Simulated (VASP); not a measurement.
Here is a VASP 6.6.1 calculation.

The input INCAR:

```
  ALGO = Normal
  EDIFF = 1E-7
  EDIFFG = -0.01
  ENCUT = 500
  GGA_COMPAT = F
  IBRION = 2
  ISIF = 3
  ISMEAR = 0
  LASPH = T
  LCHARG = F
  LREAL = F
  LWAVE = F
  NELM = 120
  NELMIN = 4
  NSW = 80
  PREC = Accurate
  PSTRESS = 100.0
  SIGMA = 0.01
```

Contents of KPOINTS:

```
k-points
0
Gamma
  6 6 6
```

POSCAR

```
PbS
1.0
    2.0799500000     -5.9913000000      0.0000000000
    2.0799500000      5.9913000000      0.0000000000
    0.0000000000      0.0000000000      4.2793200000
Pb S
2 2
Direct
    0.8694400000      0.1305600000      0.7500000000
    0.1305600000      0.8694400000      0.2500000000
    0.6452000000      0.3548000000      0.7500000000
    0.3548000000      0.6452000000      0.2500000000
```

Potentials or basis: VASP PAW LDA potentials, release 64 (Pb_d, S).

The run is started by

```bash
$ cat potpaw_LDA.64/Pb_d/POTCAR potpaw_LDA.64/S/POTCAR > POTCAR
$ mpirun -np 1 vasp_std > vasp.out
```

Question: Predict the relaxed volume.

Answer: 21.16 Å³/atom.

Question: Predict the band gap on the k mesh.

Answer: 0.75 eV.

Question: Estimate the space group after relaxing (to 0.1 Å).

Answer: Cmcm (No. 63).

Step by step:
```tsv
step	energy change (eV)	largest force (eV/Å)	pressure (GPa)	volume (Å³)
1	0.0000	0.1013	-3.49	106.65
2	1.8983	3.0007	32.78	75.62
3	0.2161	1.2150	9.41	89.25
4	0.2382	1.2520	9.84	88.89
5	0.2227	0.6683	10.17	86.80
6	0.3207	0.1242	11.38	84.51
7	0.2344	0.3156	9.64	84.78
8	0.2346	0.3093	9.65	84.78
9	0.2532	0.0709	10.50	84.30
10	0.2558	0.0833	10.59	84.26
11	0.2111	0.0911	9.77	84.93
12	0.2094	0.0914	9.73	84.96
13	0.2125	0.0697	9.83	84.89
14	0.2160	0.0512	9.91	84.82
15	0.2179	0.0426	9.96	84.79
16	0.2244	0.0476	10.07	84.67
17	0.2314	0.0526	10.18	84.56
18	0.2189	0.0112	9.86	84.75
19	0.2213	0.0190	9.92	84.71
20	0.2272	0.0137	10.02	84.62
21	0.2275	0.0141	10.02	84.61
22	0.2268	0.0113	10.02	84.62
23	0.2255	0.0053	10.00	84.64
```

Caveat: the cell is relaxed towards a set pressure, so the run minimises the enthalpy, not the energy; the volume moved by over 15 % at a fixed basis, so the end points are rough; spin-orbit coupling is left out, which moves the levels of the heavy elements. A k mesh can miss the band edges.

Timing: the LDA cell relaxation behind this (4 atoms in its input) took 45 min (wall time) on one MPI rank of virtual AMD Turin. The host was shared with other jobs, which can slow a run.
